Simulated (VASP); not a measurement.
# Si20BH10Cl3 in VASP: further runs, part 2 of 2

VASP 6.6.1. Earlier steps stand in the parts before.

## 4. Single point, PBE

INCAR

```
SYSTEM = Si20BH10Cl3
ALGO = Normal
EDIFF = 1E-6
ENCUT = 420
GGA = PE
GGA_COMPAT = .False.
ISIF = 2
ISMEAR = -1
LASPH = .True.
LCHARG = .False.
LREAL = Auto
LWAVE = .False.
NBANDS = 80
NELM = 120
NELMDL = -8
PREC = Accurate
SIGMA = 0.05
```

KPOINTS

```
k-points
0
Gamma
  1 1 1
  0 0 0
```

POSCAR

```
Si20BH10Cl3
1.0
    7.6791800000      0.0000000000      0.0000000000
    0.0000000000      7.6791800000      0.0000000000
    0.0000000000      0.0000000000     21.2543620000
H Si B Cl
10 20 1 3
Direct
    0.4093926695      0.0000000000      0.0470491657
    0.0906086327      0.0000000000      0.0470491657
    0.9093939718      0.0000000000      0.0470491657
    0.5906099349      0.0000000000      0.0470491657
    0.4093926695      0.5000013022      0.0470491657
    0.0906086327      0.5000013022      0.0470491657
    0.9093939718      0.5000013022      0.0470491657
    0.5906099349      0.5000013022      0.0470491657
    0.2673983420      0.4698418321      0.3991651220
    0.7604457768      0.4808195667      0.3916278456
    0.2500006511      0.0000000000      0.0877702186
    0.7500019533      0.0000000000      0.0877702186
    0.2500006511      0.5000013022      0.0877702186
    0.7500019533      0.5000013022      0.0877702186
    0.2501569178      0.2527483403      0.1456736269
    0.7502363534      0.2530869181      0.1458853481
    0.2500527400      0.7458739084      0.1551634436
    0.7501191533      0.7452748861      0.1552622469
    0.0014324446      0.2590641188      0.2058683295
    0.4997148133      0.2591422522      0.2060659360
    0.0005990223      0.7271609729      0.2190891451
    0.4997669022      0.7271349285      0.2191738336
   -0.0003646223      0.0116288458      0.2701516046
    0.5003398800      0.0116679125      0.2702692276
    0.0033336893      0.4869530340      0.2793308969
    0.4979437909      0.4877083230      0.2802812900
    0.2499355400      0.1070036124      0.3193932615
    0.7502493756      0.1056232566      0.3204095235
    0.2510294068      0.4138332478      0.3312167168
    0.7516687980      0.4115413364      0.3243146042
    0.9798702466      0.4695162765      0.4861825540
    1.0997788826      0.2769175876      0.4779301303
    1.0866264367      0.6695246107      0.4776666550
    0.7529710203      0.4624321868      0.4858908491
```

Potentials or basis: VASP PAW PBE potentials, release 64 (H, Si, B, Cl).

Run with:

```
> cat potpaw_PBE.64/H/POTCAR potpaw_PBE.64/Si/POTCAR potpaw_PBE.64/B/POTCAR potpaw_PBE.64/Cl/POTCAR > POTCAR
> mpirun -np 1 vasp_gam > vasp.out
```

OUTCAR:

```text
SYSTEM = Si20BH10Cl3
   EDIFF = 1E-6
   ENCUT = 420
   GGA = PE
   ISIF = 2
   ISMEAR = -1
   LASPH = .True.
   LREAL = Auto
   NELM = 120
   NELMDL = -8
   PREC = Accurate

 ion  position               nearest neighbor table
   1  0.409  0.000  0.047-  11 1.50
   2  0.091  0.000  0.047-  11 1.50
   3  0.909  0.000  0.047-  12 1.50
   4  0.591  0.000  0.047-  12 1.50
   5  0.409  0.500  0.047-  13 1.50
   6  0.091  0.500  0.047-  13 1.50
   7  0.909  0.500  0.047-  14 1.50
[... 338 lines left out ...]
  Total       40.4895885     15.8564111      7.6946535     -0.1108090     -6.9879698     -1.5522922
  in kB       51.7578440     20.2692515      9.8360761     -0.1416472     -8.9327224     -1.9842952
  external PRESSURE =      27.2877239 kB  Pullay stress =       0.0000000 kB

 VOLUME and BASIS-vectors are now :
 -----------------------------------------------------------------------------
  energy-cutoff  :      420.00
  volume of cell :     1253.37
      direct lattice vectors                 reciprocal lattice vectors
     7.679180000  0.000000000  0.000000000     0.130222237  0.000000000  0.000000000
     0.000000000  7.679180000  0.000000000     0.000000000  0.130222237  0.000000000
     0.000000000  0.000000000 21.254362000     0.000000000  0.000000000  0.047049166

 POSITION                                       TOTAL-FORCE (eV/Angst)
 -----------------------------------------------------------------------------------
      3.14380      0.00000      1.00000        -0.957754     -0.126281      0.098303
      0.69580      0.00000      1.00000         0.948454     -0.122413      0.102734
      6.98340      0.00000      1.00000        -0.945166     -0.118518      0.125866
      4.53540      0.00000      1.00000         0.939473     -0.111247      0.146312
      3.14380      3.83960      1.00000        -0.981600      0.109308      0.056825
      0.69580      3.83960      1.00000         0.979430      0.105577      0.060055
[... 26 lines left out ...]
      0.66522      5.14140     10.15250        -0.178252     -0.059230      0.352414
      5.78220      3.55110     10.32730         0.136378      0.002488      1.514237
 -----------------------------------------------------------------------------------
    total drift:                               -0.002316     -0.002902     -0.003137

  FREE ENERGIE OF THE ION-ELECTRON SYSTEM (eV)
  ---------------------------------------------------
  free  energy   TOTEN  =      -144.7572398537 eV

  energy  without entropy=     -144.7083520128  energy(sigma->0) =     -144.73279593
```

It took 2.7 min on 1 thread of Intel Xeon 8481C, shared host; peak memory 0.82 GiB.

What came out:

| Quantity | Value |
| --- | --- |
| Free energy | -144.7572 eV |
| Largest force | 2.045 eV/Å |

Forces in eV/Å, atoms in the order of the input:
```
H   -0.958 -0.126  0.098
H    0.948 -0.122  0.103
H   -0.945 -0.119  0.126
H    0.939 -0.111  0.146
H   -0.982  0.109  0.057
H    0.979  0.106  0.060
H   -0.978  0.108  0.062
H    0.975  0.104  0.065
H   -0.007 -0.117 -0.392
H   -0.197 -0.318 -1.147
Si   0.011 -0.480 -0.018
Si   0.036 -0.468  0.052
Si   0.005  0.541 -0.546
Si   0.004  0.529 -0.540
Si   0.070 -0.214  0.217
Si   0.006 -0.148  0.265
Si   0.023  0.055 -0.306
Si  -0.007  0.026 -0.271
Si   0.049 -0.015 -0.058
Si  -0.038  0.093 -0.029
Si   0.028  2.023 -0.299
Si  -0.018  1.964 -0.265
Si  -0.008 -0.903  0.259
Si   0.003 -0.911  0.244
Si   0.196 -0.019 -0.806
Si  -0.046 -0.058 -1.055
Si   0.016 -0.597  0.084
Si  -0.006 -0.584  0.039
Si   0.170 -0.224  0.756
Si  -0.077 -0.046  1.180
B    0.135  0.013 -0.453
Cl  -0.287 -0.033  0.504
Cl  -0.178 -0.059  0.352
Cl   0.136  0.002  1.514
```

Levels at points of the mesh, in eV from the Fermi level:
| k point | band 53 | band 54 | band 55 | band 56 | band 57 | band 58 | band 59 | band 60 | band 61 | band 62 |
| --- | --- | --- | --- | --- | --- | --- | --- | --- | --- | --- |
| (0.00, 0.00, 0.00) | -1.17 | -1.02 | -0.94 | -0.68 | -0.13 | 0.13 | 0.91 | 1.21 | 1.28 | 1.52 |

Caveat: the k points lie up to 0.82 Å⁻¹ apart, too coarse for converged energies, forces and pressures; there is no dipole correction, which matters where the two faces differ.

## 5. Summary

| cell | largest force (eV/Å) |
| --- | --- |
| as given, atomic positions A | 1.79 |
| as given, atomic positions B | 1.41 |
| as given, atomic positions C | 2.05 |

Alike in all rows: task single point; level PBE; potentials or basis VASP PAW PBE potentials, release 64 (H, Si, B, Cl); no spin polarisation; k mesh 1 × 1 × 1; cutoff (eV) 420; smearing fermi-dirac 0.05 eV.

Caveats: all runs use coarse meshes; there is no dipole correction, which matters where the two faces differ.

Absolute energies hang on the potentials; compare differences alone.
